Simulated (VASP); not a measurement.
Write the native input for VASP 6.6.1 that does the following.

```
Task                   : single point
Functional             : PBEsol
Potentials or basis    : VASP PAW PBE potentials, release 64 (Fe, Co)
Cutoff                 : 520 eV
k mesh                 : 16 × 16 × 6
Occupations            : gaussian, width 0.1 eV
Spin                   : no spin polarisation
Dipole correction      : no
Further INCAR settings : ALGO = Fast; EDIFF = 1e-06; NBANDS = 26
```

The structure of FeCo3 lies in POSCAR:

```
FeCo3
1.0
    2.4042518364      0.0000000000      0.0000000000
    0.0000000000      2.4042518364      0.0000000000
    0.0000000000      0.0000000000      6.8288810977
Fe Co
1 3
Direct
    0.0000000000      0.0000000000      0.0000000000
    0.5000000000      0.5000000000      0.7523236562
    0.0000000000      0.0000000000      0.5000000000
    0.5000000000      0.5000000000      0.2476763438
```

These files were run (other wordings do the same):

INCAR

```
PREC = Accurate
ENCUT = 520
EDIFF = 1E-6
ISMEAR = 0
SIGMA = 0.1
LREAL = False
LASPH = True
NELM = 60
ALGO = Fast
ISIF = 2
LWAVE = False
LCHARG = False
GGA = PS
NBANDS = 26
```

KPOINTS

```
Automatic mesh
0
Gamma
  16 16 6
```

Potentials or basis: VASP PAW PBE potentials, release 64 (Fe, Co).

Command:

```console
$ cat potpaw_PBE.64/Fe/POTCAR potpaw_PBE.64/Co/POTCAR > POTCAR
$ mpirun -np 1 vasp_std > vasp.out
```

Results of the run:

```yaml
Pressure: -0.8 GPa
Largest_force: 0.014 eV/Å
Band_gap_on_the_k_mesh: zero (an odd number of electrons rules out a gap without spin polarisation)
```

Caveat: the PAW data sets were made with another functional, which shifts forces and pressure a little; the run has no spin polarisation.

It took 110 s on 1 thread of AMD EPYC 9R45 96-Core Processor (Zen 5) (shared host), peak memory 0.25 GiB.
